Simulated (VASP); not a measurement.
# SiC (F-43m) in VASP: notebook

SiC is run at these levels: r2SCAN+rVV10; tasks: single point.

Program: VASP 6.6.1. These are calculated values, not measurements. Logs are shortened: lines on timing, memory, paths and dates and some standing lists are left out, and cuts for length are marked.

### Step 1. The cell of the first run

It takes space group F-43m (No. 216, cubic). The conventional cell has a = 3.729 Å, b = 3.729 Å, c = 3.729 Å, α = 90.00°, β = 90.00°, γ = 90.00°. Si (site symmetry -43m) has 4 C at 1.61 Å within 2.1 Å. C (site symmetry -43m) has 4 Si at 1.61 Å within 2.1 Å.

### Step 2. Single point, r2SCAN+rVV10

POSCAR reads:

```
SiC
1.0
    0.0000000000      1.8646007492      1.8646007492
    1.8646007492      0.0000000000      1.8646007492
    1.8646007492      1.8646007492      0.0000000000
Si C
1 1
Direct
    0.0000000000      0.0000000000      0.0000000000
    0.2500000000      0.2500000000      0.2500000000
```

INCAR.step1 reads:

```
PREC = Accurate ; ENCUT = 660
ISMEAR = 0 ; SIGMA = 0.02
LREAL = F ; LASPH = T
NELM = 120 ; NBANDS = 11
GGA = PE ; ALGO = Normal
EDIFF = 1E-5 ; LWAVE = T
LCHARG = F ; GGA_COMPAT = F
```

INCAR.step2 reads:

```
PREC = Accurate ; ENCUT = 660
EDIFF = 1E-6 ; ISMEAR = 0
SIGMA = 0.02 ; LREAL = F
LASPH = T ; NELM = 120
ALGO = Normal ; ISIF = 2
LWAVE = F ; LCHARG = T
METAGGA = R2SCAN ; LMIXTAU = T
LUSE_VDW = T ; IVDW_NL = 2
BPARAM = 11.95 ; CPARAM = 0.0093
LELF = T ; LVHAR = T
NBANDS = 11 ; ISTART = 1
GGA_COMPAT = F
```

KPOINTS reads:

```
regular mesh
0
Gamma
  16 16 16
```

Potentials or basis: VASP PAW PBE potentials, release 64 (Si, C).

Started as:

```bash
$ cat potpaw_PBE.64/Si/POTCAR potpaw_PBE.64/C/POTCAR > POTCAR
$ cp INCAR.step1 INCAR
$ mpirun -np 1 vasp_std > vasp.out
$ cp INCAR.step2 INCAR
$ mpirun -np 1 vasp_std > vasp.out
```

OUTCAR:

```text
PREC = Accurate
   ENCUT = 660
   EDIFF = 1E-6
   ISMEAR = 0
   LREAL = F
   LASPH = T
   NELM = 120
   ISIF = 2
   METAGGA = R2SCAN
   IVDW_NL = 2
   BPARAM = 11.95
   ISTART = 1

 ion  position               nearest neighbor table
   1  0.000  0.000  0.000-   2 1.61   2 1.61   2 1.61   2 1.61
   2  0.250  0.250  0.250-   1 1.61   1 1.61   1 1.61   1 1.61

  LATTYP: Found a face centered cubic cell.
 ALAT       =     3.7292014984

  Lattice vectors:

 A1 = (   0.0000000000,   1.8646007492,   1.8646007492)
 A2 = (   1.8646007492,   0.0000000000,   1.8646007492)
 A3 = (   1.8646007492,   1.8646007492,   0.0000000000)

Analysis of symmetry for initial positions (statically):
=====================================================================
 Subroutine PRICEL returns:
 Original cell was already a primitive cell.

 Routine SETGRP: Setting up the symmetry group for a
 face centered cubic supercell.

 Subroutine GETGRP returns: Found 24 space group operations
 (whereof 24 operations were pure point group operations)
 out of a pool of 48 trial point group operations.

The static configuration has the point symmetry T_d .

Analysis of symmetry for dynamics (positions and initial velocities):
=====================================================================
 Subroutine PRICEL returns:
 Original cell was already a primitive cell.

 Routine SETGRP: Setting up the symmetry group for a
 face centered cubic supercell.

 Subroutine GETGRP returns: Found 24 space group operations
 (whereof 24 operations were pure point group operations)
 out of a pool of 48 trial point group operations.

The dynamic configuration has the point symmetry T_d .

 Subroutine INISYM returns: Found 24 space group operations
 (whereof 24 operations are pure point group operations),
 and found     1 'primitive' translations

----------------------------------------------------------------------------------------

                                     Primitive cell

  volume of cell :      12.9654

  direct lattice vectors                    reciprocal lattice vectors
     0.000000000  1.864600749  1.864600749    -0.268153920  0.268153920  0.268153920
     1.864600749  0.000000000  1.864600749     0.268153920 -0.268153920  0.268153920
     1.864600749  1.864600749  0.000000000     0.268153920  0.268153920 -0.268153920

  length of vectors
     2.636943668  2.636943668  2.636943668     0.464456214  0.464456214  0.464456214

  position of ions in fractional coordinates (direct lattice)
     0.000000000  0.000000000  0.000000000
     0.250000000  0.250000000  0.250000000

  ion indices of the primitive-cell ions
   primitive index   ion index
                 1           1
                 2           2

----------------------------------------------------------------------------------------

 KPOINTS: regular mesh

Automatic generation of k-mesh.
 Grid dimensions read from file:
 generate k-points for:   16   16   16

 Generating k-lattice:

  Cartesian coordinates                     Fractional coordinates (reciprocal lattice)
    -0.016759620  0.016759620  0.016759620     0.062500000  0.000000000  0.000000000
     0.016759620 -0.016759620  0.016759620     0.000000000  0.062500000  0.000000000
     0.016759620  0.016759620 -0.016759620     0.000000000  0.000000000  0.062500000

  Length of vectors
     0.029028513  0.029028513  0.029028513

  Shift w.r.t. Gamma in fractional coordinates (k-lattice)
     0.000000000  0.000000000  0.000000000

 Subroutine IBZKPT returns following result:
 ===========================================

 Found    145 irreducible k-points:

 Following reciprocal coordinates:
            Coordinates               Weight
  0.000000  0.000000  0.000000      1.000000
  0.062500  0.000000  0.000000      8.000000
  0.125000  0.000000  0.000000      8.000000
  0.187500  0.000000  0.000000      8.000000
  0.250000  0.000000  0.000000      8.000000
  0.312500  0.000000  0.000000      8.000000
[... 16 lines left out ...]
 -0.125000  0.062500  0.000000     24.000000
 -0.062500  0.062500  0.000000     12.000000
 [... further k-points ...]
   k-points           NKPTS =    145   k-points in BZ     NKDIM =    145   number of bands    NBANDS=     11
   number of dos      NEDOS =    301   number of ions     NIONS =      2
   total plane-waves  NPLWV =  13824
   dimension x,y,z NGX =    24 NGY =   24 NGZ =   24
   dimension x,y,z NGXF=    48 NGYF=   48 NGZF=   48
   ions per type =               1   1
   NGX,Y,Z   is equivalent  to a cutoff of  15.13, 15.13, 15.13 a.u.
   NGXF,Y,Z  is equivalent  to a cutoff of  30.26, 30.26, 30.26 a.u.
 SYSTEM =  unknown system
   PREC   = accura    normal or accurate (medium, high low for compatibility)
   ISTART =      1    job   : 0-new  1-cont  2-samecut
   ICHARG =      0    charge: 1-file 2-atom 10-const
   ISPIN  =      1    spin polarized calculation?
   LNONCOLLINEAR =      F non collinear calculations
   LSORBIT =      F    spin-orbit coupling
   LASPH  =      T    aspherical Exc in radial PAW
   ENCUT  =  660.0 eV  48.51 Ry    6.96 a.u.   5.52  5.52  5.52*2*pi/ulx,y,z
   NELM   =    120;   NELMIN=  2; NELMDL=  0     # of ELM steps
   EDIFF  = 0.1E-05   stopping-criterion for ELM
   LREAL  =      F    real-space projection
   EDIFFG = 0.1E-04   stopping-criterion for IOM
   NSW    =      0    number of steps for IOM
   IBRION =     -1    ionic relax: 0-MD 1-quasi-New 2-CG
   NFREE  =      0    steps in history (QN), initial steepest desc. (CG)
   ISIF   =      2    stress and relaxation
   ISYM   =      2    0-nonsym 1-usesym 2-fastsym
   POTIM  = 0.5000    time-step for ionic-motion
   TEBEG  =    0.0;   TEEND  =   0.0 temperature during run
   PSTRESS=    0.0 pullay stress
   NELECT =       8.0000    total number of electrons
   NUPDOWN=      -1.0000    fix difference up-down
   EMIN   =  10.00;   EMAX   =-10.00  energy-range for DOS
   EFERMI =   0.00;   METHOD = LEGACY
   ISMEAR =     0;   SIGMA  =   0.02  broadening in eV -4-tet -1-fermi 0-gaus
   EFERMI_NEDOS =   21; number of points for ismear=-14 and -15
   IALGO  =     38    algorithm
   IMIX   =      4    mixing-type and parameters
     AMIX     =   0.40;   BMIX     =  1.00
     AMIX_MAG =   1.60;   BMIX_MAG =  1.00
  volume/ion in A,a.u.               =       6.48        43.75
  Fermi-wavevector in a.u.,A,eV,Ry     =   1.393720  2.633750 26.428724  1.942456
  Thomas-Fermi vector in A             =   2.517339
   LORBIT       =      0    0 simple, 1 ext, 2 COOP (PROOUT), +10 PAW based schemes
   METAGGA = R2SCAN    functional components
   LHFCALC =     F    Hartree Fock is set to
   AEXX    =    0.0000 exact exchange contribution
   IVDW_NL    =     2    kernel type
   BPARAM     =11.9500
   IVDW    =     0    specifies the selected vdW correction
   LEPSILON=     F    determine dielectric tensor
   LRPA    =     F    only Hartree local field effects (RPA)
 non-spin polarized calculation
 Gauss-broadening in eV      SIGMA  =   0.02
  energy-cutoff  :      660.00
  volume of cell :       12.97
 maximum number of plane-waves:       531
 NGX is ok and might be reduce to    24

 number of electron       8.0000000 magnetization

 Free energy of the ion-electron system (eV)
  ---------------------------------------------------
  ext. energy  EPLUGINS =         0.00000000
  ---------------------------------------------------
  free energy    TOTEN  =       -15.08752091 eV

  energy without entropy =      -15.08752091  energy(sigma->0) =      -15.08752091

 E-fermi :  14.2732     XC(G=0): -14.1991

 val. band max:       14.1211782796   @ k =  -0.0625   0.0625   0.0000
 cond. band min:      15.3621370555   @ k =   0.5000   0.5000   0.0000
 fundamental gap:      1.2409587760
 Fermi energy:        14.2731636272

 k-point     1 :       0.0000    0.0000    0.0000
  band No.  band energies     occupation
      1      -6.2621      2.00000
      2      14.0991      2.00000
      3      14.0991      2.00000
      4      14.0991      2.00000
      5      26.3646      0.00000
      6      26.3646      0.00000
      7      26.3646      0.00000
      8      27.1708      0.00000
      9      32.7105      0.00000
     10      32.7105      0.00000
     11      37.2058      0.00000

 k-point     2 :       0.0625    0.0000    0.0000
  band No.  band energies     occupation
      1      -6.1499      2.00000
      2      13.6232      2.00000
      3      14.0442      2.00000
      4      14.0442      2.00000
      5      26.2406      0.00000
      6      26.5147      0.00000
      7      26.5147      0.00000
      8      27.5150      0.00000
      9      32.0006      0.00000
     10      32.0006      0.00000
     11      36.7071      0.00000

 k-point     3 :       0.1250    0.0000    0.0000
  band No.  band energies     occupation
      1      -5.8144      2.00000
      2      12.3620      2.00000
      3      13.8955      2.00000
      4      13.8955      2.00000
      5      26.0095      0.00000
      6      26.8258      0.00000
      7      26.8258      0.00000
      8      28.2195      0.00000
      9      30.9246      0.00000
     10      30.9246      0.00000
     11      36.0364      0.00000
[... 267 lines left out ...]
 k-point    23 :      -0.1250    0.0625    0.0000
  band No.  band energies     occupation
      1      -5.5547      2.00000
      2      11.7867      2.00000
      3      13.1966      2.00000
      4      14.0698      2.00000
      5      25.8900      0.00000
      6      26.7893      0.00000
      7      27.2204      0.00000
      8      28.2077      0.00000
      9      29.4551      0.00000
     10      32.0298      0.00000
     11      36.7041      0.00000

 k-point    24 :      -0.0625    0.0625    0.0000
  band No.  band energies     occupation
      1      -5.9632      2.00000
      2      13.0882      2.00000
      3      13.5949      2.00000
      4      14.1212      2.00000
      5      26.0571      0.00000
      6      26.5813      0.00000
      7      26.9488      0.00000
      8      27.8646      0.00000
      9      30.5549      0.00000
     10      32.0652      0.00000
     11      37.2397      0.00000

 [... further k-points ...]

------------------------ aborting loop because EDIFF is reached ----------------------------------------

  FORCE on cell =-STRESS in cart. coord.  units (eV):
  Direction    XX          YY          ZZ          XY          YZ          ZX
  --------------------------------------------------------------------------------------
  -------------------------------------------------------------------------------------
  Total       20.1316021     20.1316021     20.1316021     -0.0000000     -0.0000000     -0.0000000
  in kB     2487.7192248   2487.7192248   2487.7192248     -0.0000000     -0.0000000     -0.0000000
  external PRESSURE =    2487.7192248 kB  Pullay stress =       0.0000000 kB

 VOLUME and BASIS-vectors are now :
 -----------------------------------------------------------------------------
  energy-cutoff  :      660.00
  volume of cell :       12.97
      direct lattice vectors                 reciprocal lattice vectors
     0.000000000  1.864600749  1.864600749    -0.268153920  0.268153920  0.268153920
     1.864600749  0.000000000  1.864600749     0.268153920 -0.268153920  0.268153920
     1.864600749  1.864600749  0.000000000     0.268153920  0.268153920 -0.268153920

 POSITION                                       TOTAL-FORCE (eV/Angst)
 -----------------------------------------------------------------------------------
      0.00000      0.00000      0.00000         0.000000     -0.000000     -0.000000
      0.93230      0.93230      0.93230        -0.000000      0.000000      0.000000
 -----------------------------------------------------------------------------------
    total drift:                               -0.000000     -0.000000     -0.000000

  FREE ENERGIE OF THE ION-ELECTRON SYSTEM (eV)
  ---------------------------------------------------
  free  energy   TOTEN  =       -15.0875209137 eV

  energy  without entropy=      -15.0875209137  energy(sigma->0) =      -15.08752091
```

Wall time 88 s (1 thread of Intel Xeon (Emerald Rapids), shared host); peak memory 0.23 GiB.

What came out:

```yaml
Free_energy: -15.0875 eV
Pressure: 248.8 GPa
Band_gap_on_the_k_mesh: 1.24 eV (least direct gap 5.43 eV)
```

Caveat: the cell stands under pressure; the PAW data sets were made with another functional, which shifts forces and pressure a little.

(Part 1 of 2 ends here.)
